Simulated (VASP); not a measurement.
# CdTe in VASP: further runs, part 2 of 2

VASP 6.6.1. The steps go on from the part before.

## (3) Single point, PBE+D3(BJ) (layers slid over each other, then relaxed in part)

Contents of INCAR:

```
SYSTEM = CdTe
  ALGO = Normal
  DIPOL = 0.5 0.5 0.364
  EDIFF = 1E-6
  ENCUT = 400
  GGA = PE
  GGA_COMPAT = .FALSE.
  IDIPOL = 3
  ISIF = 2
  ISMEAR = 0
  IVDW = 12
  LASPH = .TRUE.
  LCHARG = .FALSE.
  LDIPOL = .TRUE.
  LREAL = .FALSE.
  LWAVE = .FALSE.
  NBANDS = 26
  NELM = 120
  NELMDL = -8
  PREC = Accurate
  SIGMA = 0.05
```

Contents of KPOINTS:

```
k-points
0
G
  6 6 1
  0 0 0
```

Contents of POSCAR:

```
CdTe
1.0
    4.6795477151      0.0000000000      0.0000000000
   -2.3397738575      4.0526071995      0.0000000000
    0.0000000000      0.0000000000     18.5598975705
Cd Te
2 2
Direct
    0.3333333333      0.6666666667      0.2780074897
    1.0000000000      1.0000000000      0.4507381572
    0.6666666667      0.3333333333      0.2424582346
    0.6666666667      1.3333333333      0.4863572757
```

Potentials or basis: VASP PAW PBE potentials, release 64 (Cd, Te).

Command:

```bash
> cat potpaw_PBE.64/Cd/POTCAR potpaw_PBE.64/Te/POTCAR > POTCAR
> mpirun -np 1 vasp_std > vasp.out
```

OUTCAR:

```text
SYSTEM = CdTe
   EDIFF = 1E-6
   ENCUT = 400
   GGA = PE
   ISIF = 2
   ISMEAR = 0
   IVDW = 12
   LASPH = .TRUE.
   LREAL = .FALSE.
   NELM = 120
   NELMDL = -8
   PREC = Accurate
 IVDW          = 12

 ion  position               nearest neighbor table
   1  0.333  0.667  0.278-   3 2.78   3 2.78   3 2.78
   2  0.000  0.000  0.451-   4 2.78   4 2.78   4 2.78
   3  0.667  0.333  0.242-   1 2.78   1 2.78   1 2.78
   4  0.667  0.333  0.486-   2 2.78   2 2.78   2 2.78

  LATTYP: Found a hexagonal cell.
 ALAT       =     4.6795477151
 C/A-ratio  =     3.9661733784

  Lattice vectors:

 A1 = (   4.6795477151,   0.0000000000,   0.0000000000)
 A2 = (  -2.3397738575,   4.0526071995,   0.0000000000)
 A3 = (   0.0000000000,   0.0000000000,  18.5598975705)

Analysis of symmetry for initial positions (statically):
=====================================================================
 Subroutine PRICEL returns:
 Original cell was already a primitive cell.

 Routine SETGRP: Setting up the symmetry group for a
 hexagonal supercell.

 Subroutine GETGRP returns: Found  6 space group operations
[... 160 lines left out ...]
 fundamental gap:      0.9711571096
 Fermi energy:        -2.3686782184

 k-point     1 :       0.0000    0.0000    0.0000
  band No.  band energies     occupation
      1     -13.1317      2.00000
      2     -13.0322      2.00000
      3     -10.7898      2.00000
      4     -10.7898      2.00000
      5     -10.7726      2.00000
      6     -10.7726      2.00000
[... 192 lines left out ...]
     25       3.6577      0.00000
     26       4.6160      0.00000

------------------------ aborting loop because EDIFF is reached ----------------------------------------

 vacuum level on the upper side and lower side of the slab       (xc-potential included)        -0.002        -0.004

 Edisp (eV)   -0.90187

 E8    (eV) :    -0.4220

  FORCE on cell =-STRESS in cart. coord.  units (eV):
  Direction    XX          YY          ZZ          XY          YZ          ZX
  --------------------------------------------------------------------------------------
  -------------------------------------------------------------------------------------
  Total      -1.25203    -1.25203    -0.25975    -0.00000    -0.00000     0.00000
  in kB      -5.69916    -5.69916    -1.18236    -0.00000    -0.00000     0.00000
  external pressure =       -4.19 kB  Pullay stress =        0.00 kB

 VOLUME and BASIS-vectors are now :
 -----------------------------------------------------------------------------
  energy-cutoff  :      400.00
  volume of cell :      351.98
      direct lattice vectors                 reciprocal lattice vectors
     4.679547715  0.000000000  0.000000000     0.213695866  0.123377366  0.000000000
    -2.339773857  4.052607199  0.000000000     0.000000000  0.246754731  0.000000000
     0.000000000  0.000000000 18.559897570     0.000000000  0.000000000  0.053879608

 POSITION                                       TOTAL-FORCE (eV/Angst)
 -----------------------------------------------------------------------------------
     -0.00000      2.70174      5.15979        -0.000000      0.000000      0.006873
      0.00000      0.00000      8.36565        -0.000000     -0.000000     -0.004826
      2.33977      1.35087      4.50000        -0.000000      0.000000     -0.009757
      2.33977      1.35087      9.02674         0.000000     -0.000000      0.007711
 -----------------------------------------------------------------------------------
    total drift:                                0.000000     -0.000000      0.000208

  FREE ENERGIE OF THE ION-ELECTRON SYSTEM (eV)
  ---------------------------------------------------
  free  energy   TOTEN  =        -9.4624114187 eV

  energy  without entropy=       -9.4624114187  energy(sigma->0) =       -9.46241142

 vacuum level on the upper side and lower side of the slab         3.035         3.033
```

Run time: 93 s. Hardware: 1 thread of Intel Xeon 8481C, shared host; peak memory 0.36 GiB.

What came out:

```
Free energy                : -9.4624 eV
Largest force              : 0.010 eV/Å
Band gap on the k mesh     : 0.97 eV (least direct gap 1.07 eV)
Dispersion energy per atom : -0.225 eV
```

Forces on the atoms (eV/Å):
```
Cd   0.000  0.000  0.007
Cd   0.000  0.000 -0.005
Te   0.000  0.000 -0.010
Te   0.000  0.000  0.008
```

Caveat: the cell differs from its parent crystal (layers slid over each other, then relaxed in part); spin-orbit coupling is left out, which moves the levels of the heavy elements.

## (4) Single point, PBE+D3(BJ) (layers slid over each other, then relaxed in part)

Contents of INCAR:

```
PREC     = Accurate       # precision mode
ENCUT    = 400            # plane-wave cutoff, eV
EDIFF    = 1E-6           # SCF threshold, eV
ISMEAR   = 0              # smearing method
SIGMA    = 0.05           # smearing width, eV
LREAL    = F              # projectors in reciprocal space
LASPH    = T              # aspherical terms in the spheres
NELM     = 120            # most SCF steps
ALGO     = Normal         # electronic algorithm
ISIF     = 2              # what is computed and relaxed
LWAVE    = F              # write WAVECAR
LCHARG   = F              # write CHGCAR
LDIPOL   = T            
IDIPOL   = 3            
DIPOL    = 0.5 0.5 0.359
GGA      = PE             # functional
IVDW     = 12             # dispersion correction
NBANDS   = 26             # bands
GGA_COMPAT= F            
NELMDL   = -8
```

Contents of KPOINTS:

```
Automatic mesh
0
Gamma
  6 6 1
```

Contents of POSCAR:

```
CdTe
1.0
    4.6795477151      0.0000000000      0.0000000000
   -2.3397738575      4.0526071995      0.0000000000
    0.0000000000      0.0000000000     18.5598975705
Cd Te
2 2
Direct
    0.3333333333      0.6666666667      0.2738889090
    1.3333333333      0.6666666667      0.4442469357
    0.6666666667      0.3333333333      0.2424582346
    1.0000000000      1.0000000000      0.4756461546
```

Command:

```bash
> cat potpaw_PBE.64/Cd/POTCAR potpaw_PBE.64/Te/POTCAR > POTCAR
> mpirun -np 1 vasp_std > vasp.out
```

Run time: 64 s. Hardware: 1 thread of Intel Xeon 8481C, shared host; peak memory 0.36 GiB.

Results (log left out):

- Free energy: -9.5177 eV
- Largest force: 0.008 eV/Å
- Band gap on the k mesh: 1.06 eV
- Dispersion energy per atom: -0.229 eV

Forces on the atoms (eV/Å):
```
Cd   0.000  0.000  0.003
Cd   0.000  0.000 -0.004
Te   0.000  0.000 -0.008
Te   0.000  0.000  0.008
```

Levels at points of the mesh, in eV from the valence-band top:
```tsv
k point	band 16	band 17	band 18	band 19	band 20	band 21
(0.00, 0.00, 0.00)	-0.08	0.00	0.00	1.06	1.55	4.45
(0.50, 0.00, 0.00)	-0.96	-0.52	-0.40	1.48	3.03	3.48
```

Caveat: the cell differs from its parent crystal (layers slid over each other, then relaxed in part); spin-orbit coupling is left out, which moves the levels of the heavy elements.

## (5) Summary

```tsv
cell	gap on the mesh (eV)	largest force (eV/Å)
as given, atomic positions A	0.91	0.02
as given, atomic positions B	0.97	0.01
as given, atomic positions C	1.06	0.01
```

Alike in all rows: task single point; level PBE+D3(BJ); potentials or basis VASP PAW PBE potentials, release 64 (Cd, Te); no spin polarisation; k mesh 6 × 6 × 1; cutoff (eV) 400; smearing gaussian 0.05 eV.

Caveats: spin-orbit coupling is left out, which moves the levels of the heavy elements.

Absolute energies hang on the potentials; compare differences alone.
